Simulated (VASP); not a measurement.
# Al in VASP: single point with PBE

Aim: the single point of Al with PBE.

Everything below comes from runs of VASP 6.6.1. Logs are shortened: lines on timing, memory, paths and dates and some standing lists are left out, and cuts for length are marked.

## Step 1: The cell of the first run

The cell holds a sublattice, 1 atom: a = 5.235 Å, b = 6.242 Å, c = 6.242 Å, α = 61.38°, β = 90.00°, γ = 90.00°.

## Step 2: Single point, PBE

INCAR reads:

```
SYSTEM = Al
  PREC = Accurate
  ENCUT = 400
  EDIFF = 1E-6
  ISMEAR = 0
  SIGMA = 0.1
  LREAL = .False.
  LASPH = .True.
  NELM = 120
  ALGO = Normal
  ISIF = 2
  LWAVE = .False.
  LCHARG = .False.
  GGA = PE
  NBANDS = 8
  GGA_COMPAT = .False.
```

KPOINTS reads:

```
Automatic mesh
0
Gamma
  8 6 6
  0 0 0
```

POSCAR reads:

```
Al
1.0
    5.2346560000      0.0000000000      0.0000000000
    0.0000000000      3.1858635000      5.3676920000
    0.0000000000     -3.1858635000      5.3676920000
Al
1
Direct
    0.5000000000      0.8323980000      0.8323980000
```

Potentials or basis: VASP PAW PBE potentials, release 64 (Al).

The run is started by

```console
cat potpaw_PBE.64/Al/POTCAR > POTCAR
mpirun -np 1 vasp_std > vasp.out
```

OUTCAR:

```text
SYSTEM = Al
   PREC = Accurate
   ENCUT = 400
   EDIFF = 1E-6
   ISMEAR = 0
   LREAL = .False.
   LASPH = .True.
   NELM = 120
   ISIF = 2
   GGA = PE

 ion  position               nearest neighbor table
   1  0.500  0.832  0.832-

  LATTYP: Found a base centered orthorhombic cell.
 ALAT       =     6.3717270000
 B/A-ratio  =     1.6848468241
 C/A-ratio  =     0.8215443003

  Lattice vectors:

 A1 = (   0.0000000000,   3.1858635000,  -5.3676920000)
 A2 = (   0.0000000000,   3.1858635000,   5.3676920000)
 A3 = (   5.2346560000,   0.0000000000,   0.0000000000)

Analysis of symmetry for initial positions (statically):
=====================================================================
 Subroutine PRICEL returns:
 Original cell was already a primitive cell.

 Routine SETGRP: Setting up the symmetry group for a
 base centered orthorhombic supercell.

 Subroutine GETGRP returns: Found  8 space group operations
 (whereof  4 operations were pure point group operations)
 out of a pool of  8 trial point group operations.

The static configuration has the point symmetry C_2v.
 The point group associated with its full space group is D_2h.

Analysis of symmetry for dynamics (positions and initial velocities):
=====================================================================
 Subroutine PRICEL returns:
 Original cell was already a primitive cell.

 Routine SETGRP: Setting up the symmetry group for a
 base centered orthorhombic supercell.

 Subroutine GETGRP returns: Found  8 space group operations
 (whereof  4 operations were pure point group operations)
 out of a pool of  8 trial point group operations.

The dynamic configuration has the point symmetry C_2v.
 The point group associated with its full space group is D_2h.

 Subroutine INISYM returns: Found  8 space group operations
 (whereof  4 operations are pure point group operations),
 and found     1 'primitive' translations

----------------------------------------------------------------------------------------

                                     Primitive cell

  volume of cell :     179.0329

  direct lattice vectors                    reciprocal lattice vectors
     5.234656000  0.000000000  0.000000000     0.191034521  0.000000000  0.000000000
     0.000000000  3.185863500  5.367692000     0.000000000  0.156943322  0.093149905
     0.000000000 -3.185863500  5.367692000     0.000000000 -0.156943322  0.093149905

  length of vectors
     5.234656000  6.241942298  6.241942298     0.191034521  0.182505099  0.182505099
[... 77 lines left out ...]
   ENCUT  =  400.0 eV  29.40 Ry    5.42 a.u.   8.54 10.18 10.18*2*pi/ulx,y,z
   NELM   =    120;   NELMIN=  2; NELMDL= -5     # of ELM steps
   EDIFF  = 0.1E-05   stopping-criterion for ELM
   LREAL  =      F    real-space projection
   EDIFFG = 0.1E-04   stopping-criterion for IOM
   NSW    =      0    number of steps for IOM
   IBRION =     -1    ionic relax: 0-MD 1-quasi-New 2-CG
   NFREE  =      0    steps in history (QN), initial steepest desc. (CG)
   ISIF   =      2    stress and relaxation
   ISYM   =      2    0-nonsym 1-usesym 2-fastsym
   POTIM  = 0.5000    time-step for ionic-motion
   TEBEG  =    0.0;   TEEND  =   0.0 temperature during run
   PSTRESS=    0.0 pullay stress
   NELECT =       3.0000    total number of electrons
   NUPDOWN=      -1.0000    fix difference up-down
   EMIN   =  10.00;   EMAX   =-10.00  energy-range for DOS
   EFERMI =   0.00;   METHOD = LEGACY
   ISMEAR =     0;   SIGMA  =   0.10  broadening in eV -4-tet -1-fermi 0-gaus
   EFERMI_NEDOS =   21; number of points for ismear=-14 and -15
   IALGO  =     38    algorithm
   IMIX   =      4    mixing-type and parameters
     AMIX     =   0.40;   BMIX     =  1.00
     AMIX_MAG =   1.60;   BMIX_MAG =  1.00
  volume/ion in A,a.u.               =     179.03      1208.17
  Fermi-wavevector in a.u.,A,eV,Ry     =   0.418926  0.791656  2.387812  0.175499
  Thomas-Fermi vector in A             =   1.380139
   LORBIT       =      0    0 simple, 1 ext, 2 COOP (PROOUT), +10 PAW based schemes
   GGA     = PE    functional components
   LHFCALC =     F    Hartree Fock is set to
   AEXX    =    0.0000 exact exchange contribution
   IVDW    =     0    specifies the selected vdW correction
   LEPSILON=     F    determine dielectric tensor
   LRPA    =     F    only Hartree local field effects (RPA)
 non-spin polarized calculation
 Gauss-broadening in eV      SIGMA  =   0.10
  energy-cutoff  :      400.00
  volume of cell :      179.03
 maximum number of plane-waves:      3274
 NGX is ok and might be reduce to    36
   NGX = 17   NGY = 21   NGZ = 21

 number of electron       3.0000000 magnetization

 Free energy of the ion-electron system (eV)
  ---------------------------------------------------
  ext. energy  EPLUGINS =         0.00000000
  ---------------------------------------------------
  free energy    TOTEN  =        -0.50543100 eV

  energy without entropy =       -0.47797189  energy(sigma->0) =       -0.49170144

 E-fermi :  -1.8325     XC(G=0):  -3.4266

 val. band max:       -1.8326034213   @ k =   0.1250   0.3333   0.3333
 cond. band min:      -1.8156142738   @ k =   0.0000  -0.3333   0.3333
 fundamental gap:      0.0169891475
 Fermi energy:        -1.8324776384

 k-point     1 :       0.0000    0.0000    0.0000
  band No.  band energies     occupation
      1      -6.7069      2.00000
      2      -1.2078      0.00000
      3      -1.1779      0.00000
      4      -0.6853      0.00000
      5       0.4546      0.00000
      6       2.5115      0.00000
      7       2.8644      0.00000
      8       3.0206      0.00000
[... 243 lines left out ...]
 k-point    24 :       0.3750    0.1667    0.1667
  band No.  band energies     occupation
      1      -6.5191      2.00000
      2      -1.9642      1.93743
      3      -1.2316      0.00000
      4      -1.0818      0.00000
      5       1.6828      0.00000
      6       2.5225      0.00000
      7       3.1310      0.00000
      8       3.3839      0.00000

 [... further k-points ...]
[... 5 lines left out ...]
  --------------------------------------------------------------------------------------
  -------------------------------------------------------------------------------------
  Total       -1.2372705     -0.3618644     -0.3904939      0.0000000      0.0000000      0.0000000
  in kB      -11.0724144     -3.2383478     -3.4945553      0.0000000      0.0000000      0.0000000
  external PRESSURE =      -5.9351058 kB  Pullay stress =       0.0000000 kB

 VOLUME and BASIS-vectors are now :
 -----------------------------------------------------------------------------
  energy-cutoff  :      400.00
  volume of cell :      179.03
      direct lattice vectors                 reciprocal lattice vectors
     5.234656000  0.000000000  0.000000000     0.191034521  0.000000000  0.000000000
     0.000000000  3.185863500  5.367692000     0.000000000  0.156943322  0.093149905
     0.000000000 -3.185863500  5.367692000     0.000000000 -0.156943322  0.093149905

 POSITION                                       TOTAL-FORCE (eV/Angst)
 -----------------------------------------------------------------------------------
      2.61733      0.00000      8.93611         0.000000      0.000000     -0.000000
 -----------------------------------------------------------------------------------
    total drift:                               -0.000000     -0.000000     -0.000001

  FREE ENERGIE OF THE ION-ELECTRON SYSTEM (eV)
  ---------------------------------------------------
  free  energy   TOTEN  =        -0.5054309956 eV

  energy  without entropy=       -0.4779718930  energy(sigma->0) =       -0.49170144
```

It took 43 s on 1 thread of Intel Xeon Platinum 8259CL at 2.50GHz (Skylake/Cascade Lake), shared host; peak memory 0.25 GiB.

Results:

```
Free energy : -0.5054 eV
Pressure    : -0.6 GPa
```

Stress tensor (GPa, compression positive):
```
-1.11  0.00  0.00
 0.00 -0.32  0.00
 0.00  0.00 -0.35
```

Levels at points of the mesh, in eV from the Fermi level:
| k point | band 1 | band 2 | band 3 | band 4 | band 5 | band 6 |
| --- | --- | --- | --- | --- | --- | --- |
| (0.00, 0.00, 0.00) | -4.87 | 0.62 | 0.65 | 1.15 | 2.29 | 4.34 |
| (0.50, 0.00, 0.00) | -4.68 | -0.34 | 0.83 | 0.86 | 3.53 | 4.36 |
| (0.00, 0.50, 0.00) | -4.79 | -0.20 | 0.48 | 1.23 | 3.16 | 4.46 |
| (0.50, 0.50, 0.00) | -4.60 | -0.12 | 0.17 | 0.71 | 3.10 | 4.15 |
| (0.00, 0.50, 0.50) | -4.78 | -0.20 | 0.43 | 1.24 | 3.14 | 4.47 |
| (0.50, 0.50, 0.50) | -4.59 | -0.10 | 0.16 | 0.66 | 3.12 | 4.11 |
